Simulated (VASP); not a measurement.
# BeZn2Te3 in VASP: a series of runs

The runs below take BeZn2Te3 through single point, with PBE.

Everything below comes from runs of VASP 6.6.1. Logs are shortened: lines on timing, memory, paths and dates and some standing lists are left out, and cuts for length are marked.

### Step 1. The cell of the first run

Symmetry: P6/mmm, No. 191, hexagonal system. Conventional cell: a = 4.243 Å, b = 4.243 Å, c = 10.604 Å, α = 90.00°, β = 90.00°, γ = 120.00°. Be (site symmetry 6/mmm) has 6 Zn at 2.45 Å and 2 Te at 2.48 Å within 3.2 Å. Within 3.2 Å of Zn (site symmetry -6m2) lie 3 Zn at 2.45 Å and 3 Be at 2.45 Å. Within 3.3 Å of Te (site symmetry 6mm) lie 1 Be at 2.48 Å and 1 Te at 2.82 Å. Te (site symmetry 6/mmm) has 2 Te at 2.82 Å within 3.7 Å.

The cell was generated, and may not be a known phase.

### Step 2. Single point, PBE

File INCAR:

```
SYSTEM = BeZn2Te3
  PREC = Accurate
  ENCUT = 600
  EDIFF = 1E-6
  ISMEAR = 0
  SIGMA = 0.2
  LREAL = .FALSE.
  LASPH = .TRUE.
  NELM = 120
  ALGO = Normal
  ISIF = 2
  LWAVE = .FALSE.
  LCHARG = .FALSE.
  GGA = PE
  NBANDS = 31
  GGA_COMPAT = .FALSE.
```

File KPOINTS:

```
regular mesh
0
G
  5 5 2
  0 0 0
```

File POSCAR:

```
BeZn2Te3
1.0
    4.2426966413      0.0000000000      0.0000000000
   -2.1213483207      3.6742830720      0.0000000000
    0.0000000000      0.0000000000     10.6037188460
Be Zn Te
1 2 3
Direct
    0.0000000000      0.0000000000      0.0000000000
    0.3333333333      0.6666666667      0.0000000000
    0.6666666667      0.3333333333      0.0000000000
    0.0000000000      0.0000000000      0.2343288450
    0.0000000000      0.0000000000      0.7656711550
    0.0000000000      0.0000000000      0.5000000000
```

Potentials or basis: VASP PAW PBE potentials, release 64 (Be, Zn, Te).

On the command line:

```
> cat potpaw_PBE.64/Be/POTCAR potpaw_PBE.64/Zn/POTCAR potpaw_PBE.64/Te/POTCAR > POTCAR
> mpirun -np 1 vasp_std > vasp.out
```

OUTCAR:

```text
SYSTEM = BeZn2Te3
   PREC = Accurate
   ENCUT = 600
   EDIFF = 1E-6
   ISMEAR = 0
   LREAL = .FALSE.
   LASPH = .TRUE.
   NELM = 120
   ISIF = 2
   GGA = PE

 ion  position               nearest neighbor table
   1  0.000  0.000  0.000-   2 2.45   3 2.45   3 2.45   2 2.45   3 2.45   2 2.45   4 2.48   5 2.48

   2  0.333  0.667  0.000-   3 2.45   1 2.45   3 2.45   1 2.45   1 2.45   3 2.45
   3  0.667  0.333  0.000-   2 2.45   1 2.45   2 2.45   1 2.45   1 2.45   2 2.45
   4  0.000  0.000  0.234-   1 2.48   6 2.82
   5  0.000  0.000  0.766-   1 2.48   6 2.82
   6  0.000  0.000  0.500-   4 2.82   5 2.82

  LATTYP: Found a hexagonal cell.
 ALAT       =     4.2426966413
 C/A-ratio  =     2.4992875387

  Lattice vectors:

 A1 = (   4.2426966413,   0.0000000000,   0.0000000000)
 A2 = (  -2.1213483207,   3.6742830720,   0.0000000000)
 A3 = (   0.0000000000,   0.0000000000,  10.6037188460)

Analysis of symmetry for initial positions (statically):
=====================================================================
 Subroutine PRICEL returns:
 Original cell was already a primitive cell.

 Routine SETGRP: Setting up the symmetry group for a
 hexagonal supercell.

 Subroutine GETGRP returns: Found 24 space group operations
 (whereof 24 operations were pure point group operations)
 out of a pool of 24 trial point group operations.

The static configuration has the point symmetry D_6h.

Analysis of symmetry for dynamics (positions and initial velocities):
=====================================================================
 Subroutine PRICEL returns:
 Original cell was already a primitive cell.

 Routine SETGRP: Setting up the symmetry group for a
 hexagonal supercell.

 Subroutine GETGRP returns: Found 24 space group operations
 (whereof 24 operations were pure point group operations)
 out of a pool of 24 trial point group operations.

The dynamic configuration has the point symmetry D_6h.

 Subroutine INISYM returns: Found 24 space group operations
 (whereof 24 operations are pure point group operations),
 and found     1 'primitive' translations

----------------------------------------------------------------------------------------

[... 83 lines left out ...]
   ENCUT  =  600.0 eV  44.10 Ry    6.64 a.u.   8.47  8.47 21.18*2*pi/ulx,y,z
   NELM   =    120;   NELMIN=  2; NELMDL= -5     # of ELM steps
   EDIFF  = 0.1E-05   stopping-criterion for ELM
   LREAL  =      F    real-space projection
   EDIFFG = 0.1E-04   stopping-criterion for IOM
   NSW    =      0    number of steps for IOM
   IBRION =     -1    ionic relax: 0-MD 1-quasi-New 2-CG
   NFREE  =      0    steps in history (QN), initial steepest desc. (CG)
   ISIF   =      2    stress and relaxation
   ISYM   =      2    0-nonsym 1-usesym 2-fastsym
   POTIM  = 0.5000    time-step for ionic-motion
   TEBEG  =    0.0;   TEEND  =   0.0 temperature during run
   PSTRESS=    0.0 pullay stress
   NELECT =      44.0000    total number of electrons
   NUPDOWN=      -1.0000    fix difference up-down
   EMIN   =  10.00;   EMAX   =-10.00  energy-range for DOS
   EFERMI =   0.00;   METHOD = LEGACY
   ISMEAR =     0;   SIGMA  =   0.20  broadening in eV -4-tet -1-fermi 0-gaus
   EFERMI_NEDOS =   21; number of points for ismear=-14 and -15
   IALGO  =     38    algorithm
   IMIX   =      4    mixing-type and parameters
     AMIX     =   0.40;   BMIX     =  1.00
     AMIX_MAG =   1.60;   BMIX_MAG =  1.00
  volume/ion in A,a.u.               =      27.55       185.92
  Fermi-wavevector in a.u.,A,eV,Ry     =   1.053096  1.990064 15.089024  1.109012
  Thomas-Fermi vector in A             =   2.188205
   LORBIT       =      0    0 simple, 1 ext, 2 COOP (PROOUT), +10 PAW based schemes
   GGA     = PE    functional components
   LHFCALC =     F    Hartree Fock is set to
   AEXX    =    0.0000 exact exchange contribution
   IVDW    =     0    specifies the selected vdW correction
   LEPSILON=     F    determine dielectric tensor
   LRPA    =     F    only Hartree local field effects (RPA)
 non-spin polarized calculation
 Gauss-broadening in eV      SIGMA  =   0.20
  energy-cutoff  :      600.00
  volume of cell :      165.30
 maximum number of plane-waves:      5586
 NGX is ok and might be reduce to    36

 number of electron      43.9999991 magnetization

 Free energy of the ion-electron system (eV)
  ---------------------------------------------------
  ext. energy  EPLUGINS =         0.00000000
  ---------------------------------------------------
  free energy    TOTEN  =       -13.80074997 eV

  energy without entropy =      -13.71614285  energy(sigma->0) =      -13.75844641

 E-fermi :   3.3832     XC(G=0):  -8.8896

 val. band max:        3.3720240127   @ k =   0.2000   0.2000   0.5000
 cond. band min:       3.3849203902   @ k =   0.2000   0.2000   0.0000
 fundamental gap:      0.0128963775
 Fermi energy:         3.3832390863

 k-point     1 :       0.0000    0.0000    0.0000
  band No.  band energies     occupation
      1      -8.7722      2.00000
      2      -7.8578      2.00000
      3      -6.9491      2.00000
      4      -4.8729      2.00000
      5      -4.2037      2.00000
      6      -4.2037      2.00000
[... 329 lines left out ...]
     30       9.6323      0.00000
     31      10.3054      0.00000

------------------------ aborting loop because EDIFF is reached ----------------------------------------

  FORCE on cell =-STRESS in cart. coord.  units (eV):
  Direction    XX          YY          ZZ          XY          YZ          ZX
  --------------------------------------------------------------------------------------
  -------------------------------------------------------------------------------------
  Total       -0.0147685     -0.0147685     -0.1631932      0.0000000     -0.0000000      0.0000000
  in kB       -0.1431445     -0.1431445     -1.5817572      0.0000000     -0.0000000      0.0000000
  external PRESSURE =      -0.6226821 kB  Pullay stress =       0.0000000 kB

 VOLUME and BASIS-vectors are now :
 -----------------------------------------------------------------------------
  energy-cutoff  :      600.00
  volume of cell :      165.30
      direct lattice vectors                 reciprocal lattice vectors
     4.242696641  0.000000000  0.000000000     0.235699152  0.136080969  0.000000000
    -2.121348321  3.674283072  0.000000000     0.000000000  0.272161938  0.000000000
     0.000000000  0.000000000 10.603718846     0.000000000  0.000000000  0.094306537

 POSITION                                       TOTAL-FORCE (eV/Angst)
 -----------------------------------------------------------------------------------
      0.00000      0.00000      0.00000         0.000000     -0.000000      0.000000
     -0.00000      2.44952      0.00000        -0.000000      0.000000      0.000000
      2.12135      1.22476      0.00000         0.000000     -0.000000      0.000000
      0.00000      0.00000      2.48476         0.000000     -0.000000      0.005371
      0.00000      0.00000      8.11896         0.000000      0.000000     -0.005371
      0.00000      0.00000      5.30186         0.000000     -0.000000      0.000000
 -----------------------------------------------------------------------------------
    total drift:                                0.000000      0.000000      0.000000

  FREE ENERGIE OF THE ION-ELECTRON SYSTEM (eV)
  ---------------------------------------------------
  free  energy   TOTEN  =       -13.8007499674 eV

  energy  without entropy=      -13.7161428505  energy(sigma->0) =      -13.75844641
```

Run time: 52 s. Hardware: 1 thread of Intel Xeon 8481C, shared host; peak memory 0.36 GiB.

What came out:

```
Free energy            : -13.8007 eV
Pressure               : -0.1 GPa
Largest force          : 0.005 eV/Å
Band gap on the k mesh : zero (bands 22 and 23 overlap by 1.44 eV)
```

Forces on the atoms (eV/Å):
```
Be   0.000  0.000  0.000
Zn   0.000  0.000  0.000
Zn   0.000  0.000  0.000
Te   0.000  0.000  0.005
Te   0.000  0.000 -0.005
Te   0.000  0.000  0.000
```

Stress tensor (GPa, compression positive):
```
-0.01  0.00  0.00
 0.00 -0.01  0.00
 0.00  0.00 -0.16
```

Caveat: spin-orbit coupling is left out, which moves the levels of the heavy elements.

### Step 3. Single point, PBE

This run uses another cell than the first one, of 34.58 Å³/atom.

File INCAR:

```
SYSTEM = BeZn2Te3
PREC     = Accurate       ! precision mode
ENCUT    = 600            ! plane-wave cutoff, eV
EDIFF    = 1E-6           ! SCF threshold, eV
ISMEAR   = 0              ! smearing method
SIGMA    = 0.2            ! smearing width, eV
LREAL    = .False.        ! projectors in reciprocal space
LASPH    = .True.         ! aspherical terms in the spheres
NELM     = 120            ! most SCF steps
ALGO     = Normal         ! electronic algorithm
ISIF     = 2              ! what is computed and relaxed
LWAVE    = .False.        ! write WAVECAR
LCHARG   = .False.        ! write CHGCAR
GGA      = PE             ! functional
NBANDS   = 31             ! bands
GGA_COMPAT= .False.
```

File KPOINTS:

```
Automatic mesh
0
Gamma
  4 4 3
  0 0 0
```

File POSCAR:

```
BeZn2Te3
1.0
    5.9762254358      0.0000000000      0.0000000000
   -2.9881127179      5.1755630461      0.0000000000
    0.0000000000      0.0000000000      6.7081185602
Be Zn Te
1 2 3
Direct
    0.0000000000      0.0000000000      0.5000000000
    0.3333333333      0.6666666667      0.9983299298
    0.6666666667      0.3333333333      0.0016700702
    0.5000000000      0.0000000000      0.5000000000
    0.0000000000      0.5000000000      0.5000000000
    0.5000000000      0.5000000000      0.5000000000
```

Potentials or basis: VASP PAW PBE potentials, release 64 (Be, Zn, Te).

On the command line:

```
> cat potpaw_PBE.64/Be/POTCAR potpaw_PBE.64/Zn/POTCAR potpaw_PBE.64/Te/POTCAR > POTCAR
> mpirun -np 1 vasp_std > vasp.out
```

It took 85 s on 1 thread of Intel Xeon 8481C, shared host; peak memory 0.38 GiB.

The run converged. Its results:

| Quantity | Value |
| --- | --- |
| Free energy | -11.0333 eV |
| Pressure | 0.0 GPa |
| Largest force | 0.007 eV/Å |
| Band gap on the k mesh | zero (bands 22 and 23 overlap by 1.20 eV) |

Forces on the atoms (eV/Å):
```
Be   0.000  0.000  0.000
Zn   0.000  0.000  0.007
Zn   0.000  0.000 -0.007
Te   0.000  0.000  0.000
Te   0.000  0.000  0.000
Te   0.000  0.000  0.000
```

Stress tensor (GPa, compression positive):
```
-0.08  0.00  0.00
 0.00 -0.08  0.00
 0.00  0.00  0.07
```

Levels at points of the mesh, in eV from the Fermi level:
```
           k point  band 18  band 19  band 20  band 21  band 22  band 23  band 24  band 25  band 26  band 27
(0.00, 0.00, 0.00)    -3.22    -2.16    -0.81    -0.81     0.23     2.21     2.36     2.63     2.63     2.65
(0.50, 0.00, 0.00)    -2.63    -2.48    -2.11    -1.99    -1.56    -0.96     1.31     1.52     1.64     1.98
```

Caveat: spin-orbit coupling is left out, which moves the levels of the heavy elements.

### Step 4. Single point, PBE

This run uses another cell than the first one, of 28.28 Å³/atom.

File INCAR:

```
SYSTEM = BeZn2Te3
  ALGO = Normal
  EDIFF = 1E-6
  ENCUT = 600
  GGA = PE
  GGA_COMPAT = .False.
  ISIF = 2
  ISMEAR = 0
  LASPH = .True.
  LCHARG = .False.
  LREAL = .False.
  LWAVE = .False.
  NBANDS = 31
  NELM = 120
  PREC = Accurate
  SIGMA = 0.2
```

File KPOINTS:

```
k-points
0
Gamma
  3 3 5
  0 0 0
```

File POSCAR:

```
BeZn2Te3
1.0
    7.0908794468      0.0000000000      0.0000000000
   -3.5454397234      6.1408817361      0.0000000000
    0.0000000000      0.0000000000      3.8963884536
Be Zn Te
1 2 3
Direct
    0.0000000000      0.0000000000      0.0000000000
    0.3333333333      0.6666666667      0.0000000000
    0.6666666667      0.3333333333      0.0000000000
    0.5000000000      0.0000000000      0.5000000000
    0.5000000000      0.5000000000      0.5000000000
    0.0000000000      0.5000000000      0.5000000000
```

Potentials or basis: VASP PAW PBE potentials, release 64 (Be, Zn, Te).

On the command line:

```
> cat potpaw_PBE.64/Be/POTCAR potpaw_PBE.64/Zn/POTCAR potpaw_PBE.64/Te/POTCAR > POTCAR
> mpirun -np 1 vasp_std > vasp.out
```

OUTCAR:

```text
SYSTEM = BeZn2Te3
   EDIFF = 1E-6
   ENCUT = 600
   GGA = PE
   ISIF = 2
   ISMEAR = 0
   LASPH = .True.
   LREAL = .False.
   NELM = 120
   PREC = Accurate

 ion  position               nearest neighbor table
   1  0.000  0.000  0.000-
   2  0.333  0.667  0.000-   4 2.83   4 2.83   6 2.83   6 2.83   5 2.83   5 2.83
   3  0.667  0.333  0.000-   4 2.83   4 2.83   6 2.83   6 2.83   5 2.83   5 2.83
   4  0.500  0.000  0.500-   2 2.83   3 2.83   2 2.83   3 2.83   5 3.55   6 3.55   5 3.55   6 3.55

   5  0.500  0.500  0.500-   2 2.83   3 2.83   2 2.83   3 2.83   4 3.55   4 3.55   6 3.55   6 3.55

[... 498 lines left out ...]
  Total        0.1582838      0.1582838      0.2750422      0.0000000      0.0000000      0.0000000
  in kB        1.4946997      1.4946997      2.5972686      0.0000000      0.0000000      0.0000000
  external PRESSURE =       1.8622227 kB  Pullay stress =       0.0000000 kB

 VOLUME and BASIS-vectors are now :
 -----------------------------------------------------------------------------
  energy-cutoff  :      600.00
  volume of cell :      169.67
      direct lattice vectors                 reciprocal lattice vectors
     7.090879447  0.000000000  0.000000000     0.141026231  0.081421532  0.000000000
    -3.545439723  6.140881736  0.000000000     0.000000000  0.162843064  0.000000000
     0.000000000  0.000000000  3.896388454     0.000000000  0.000000000  0.256647922

 POSITION                                       TOTAL-FORCE (eV/Angst)
 -----------------------------------------------------------------------------------
      0.00000      0.00000      0.00000        -0.000000      0.000000     -0.000000
     -0.00000      4.09392      0.00000         0.000000      0.000000     -0.000000
      3.54544      2.04696      0.00000        -0.000000      0.000000      0.000000
      3.54544      0.00000      1.94819        -0.000000      0.000000     -0.000000
      1.77272      3.07044      1.94819        -0.000000      0.000000     -0.000000
     -1.77272      3.07044      1.94819        -0.000000      0.000000     -0.000000
 -----------------------------------------------------------------------------------
    total drift:                                0.000000      0.000000     -0.000000

  FREE ENERGIE OF THE ION-ELECTRON SYSTEM (eV)
  ---------------------------------------------------
  free  energy   TOTEN  =       -11.7799026627 eV

  energy  without entropy=      -11.7366634825  energy(sigma->0) =      -11.75828307
```

OSZICAR:

```text
N       E                     dE             d eps       ncg     rms          rms(c)
DAV:   1     0.272538718247E+03    0.27254E+03   -0.19835E+04   558   0.152E+03
DAV:   2     0.137940860483E+02   -0.25874E+03   -0.24774E+03   572   0.321E+02
DAV:   3    -0.113543112270E+02   -0.25148E+02   -0.24580E+02   702   0.991E+01
DAV:   4    -0.120979882799E+02   -0.74368E+00   -0.74219E+00   642   0.154E+01
DAV:   5    -0.121177736227E+02   -0.19785E-01   -0.19784E-01   729   0.248E+00    0.104E+01
DAV:   6    -0.117944326310E+02    0.32334E+00   -0.13718E+00   690   0.224E+01    0.764E+00
DAV:   7    -0.117818130138E+02    0.12620E-01   -0.37859E-01   665   0.526E+00    0.205E+00
DAV:   8    -0.117806521904E+02    0.11608E-02   -0.12675E-02   677   0.118E+00    0.247E-01
DAV:   9    -0.117798525229E+02    0.79967E-03   -0.37011E-03   614   0.376E-01    0.712E-02
DAV:  10    -0.117799019230E+02   -0.49400E-04   -0.67013E-04   742   0.209E-01    0.627E-02
DAV:  11    -0.117798989319E+02    0.29911E-05   -0.78828E-05   691   0.937E-02    0.585E-02
DAV:  12    -0.117799050900E+02   -0.61581E-05   -0.68017E-06   684   0.258E-02    0.219E-02
DAV:  13    -0.117799022795E+02    0.28105E-05   -0.19459E-05   801   0.531E-02    0.284E-02
DAV:  14    -0.117799026627E+02   -0.38329E-06   -0.19045E-06   462   0.131E-02
   1 F= -.11779903E+02 E0= -.11758283E+02  d E =-.432392E-01
```

Wall time 41 s (1 thread of Intel Xeon 8481C, shared host); peak memory 0.35 GiB.

Results:

* Free energy: -11.7799 eV
* Pressure: 0.2 GPa
* Band gap on the k mesh: zero (bands 22 and 23 overlap by 1.10 eV)

Stress tensor (GPa, compression positive):
```
0.15 0.00 0.00
0.00 0.15 0.00
0.00 0.00 0.26
```

Caveat: spin-orbit coupling is left out, which moves the levels of the heavy elements.

### Step 5. Overview

| cell | k mesh | gap on the mesh (eV) | pressure (GPa) | largest force (eV/Å) |
| --- | --- | --- | --- | --- |
| a = 4.243, b = 4.243, c = 10.604 Å, angles 90.0, 90.0, 120.0°, 6 atoms, atomic positions A | 5 × 5 × 2 | none | -0.1 | 0.01 |
| a = 5.976, b = 5.976, c = 6.708 Å, angles 90.0, 90.0, 120.0°, 6 atoms, atomic positions B | 4 × 4 × 3 | none | 0.0 | 0.01 |
| a = 7.091, b = 7.091, c = 3.896 Å, angles 90.0, 90.0, 120.0°, 6 atoms, atomic positions C | 3 × 3 × 5 | none | 0.2 | - |

Alike in all rows: task single point; level PBE; potentials or basis VASP PAW PBE potentials, release 64 (Be, Zn, Te); no spin polarisation; cutoff (eV) 600; smearing gaussian 0.2 eV.

Caveats: spin-orbit coupling is left out, which moves the levels of the heavy elements.

Total energies depend on the potentials used, so only differences within one code and one set of settings carry meaning.

The gap in the log of VASP goes by the Fermi energy; the results here count the filled bands.